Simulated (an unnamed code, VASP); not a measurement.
## InP in VASP and in the unnamed code

The input INCAR:

```
SYSTEM = InP
PREC = Accurate
ENCUT = 520
EDIFF = 1E-6
ISMEAR = 0
SIGMA = 0.05
LREAL = .False.
LASPH = .True.
NELM = 60
ALGO = Normal
ISIF = 2
LWAVE = .False.
LCHARG = .False.
NBANDS = 16
```

The input KPOINTS:

```
Automatic mesh
0
Gamma
  12 12 12
  0 0 0
```

The input POSCAR:

```
InP
1.0
    0.0000000000      2.9134905978      2.9134905978
    2.9134905978      0.0000000000      2.9134905978
    2.9134905978      2.9134905978      0.0000000000
In P
1 1
Direct
    0.0000000000      0.0000000000      0.0000000000
    0.7500000000      0.7500000000      0.7500000000
```

Input for the unnamed code:

```yaml
crystal:
  lattice:
    - [0.0, 2.9134905978, 2.9134905978]
    - [2.9134905978, 0.0, 2.9134905978]
    - [2.9134905978, 2.9134905978, 0.0]
  atoms:
    - { symbol: In, position: [0.0, 0.0, 0.0] }
    - { symbol: P, position: [0.75, 0.75, 0.75] }
basis:
  ecutwfc: 420
kpoints:
  mp_grid: { grid: [12, 12, 12] }
hamiltonian:
  xc: lda
  pseudopotentials: { kind: paw, paw: { folder: soft_1 } }
scf:
  occupations: { method: gaussian, width: 0.05 }
output:
  forces: true
  stress: true
  eigenvalues: true
```

Alike in both runs: task single point; functional LDA; k mesh 12 × 12 × 12; occupations gaussian, width 0.05 eV; no spin polarisation.

|  | VASP | unnamed code |
| --- | --- | --- |
| version | VASP 6.6.1 | unnamed code |
| potentials or method | VASP PAW LDA potentials, release 64 (In_d, P), cutoff 520 eV | scalar-relativistic, plane waves, PAW |
| valence electrons in the cell | 18 | 18 |

|  | VASP | unnamed code | unnamed code less VASP |
| --- | --- | --- | --- |
| gap on the k mesh at the Fermi level (eV) | 0.61 | 0.57 | -0.031 |
| least direct gap on the mesh (eV) | 0.61 | 0.57 | -0.031 |
| pressure (GPa) | 0.0 | 0.0 | -0.02 |

LDA's correlation is that of Perdew and Zunger in VASP and of Perdew and Wang (1992) in the unnamed code.

How long it took:

- unnamed code: 2.8 s of wall time on 1 thread of an Intel Xeon 6975P-C (Granite Rapids), started by `dft run input.yaml --threads 1 --pin off --max-ram 2048MiB --backend cpu --events-out ev --progress --plain --runs-dir out`.

Each run was timed once on a host shared with other jobs, which can slow it. A run may also have computed things that aren't shown. The unnamed code was a development build. These times show the scale of the cost.
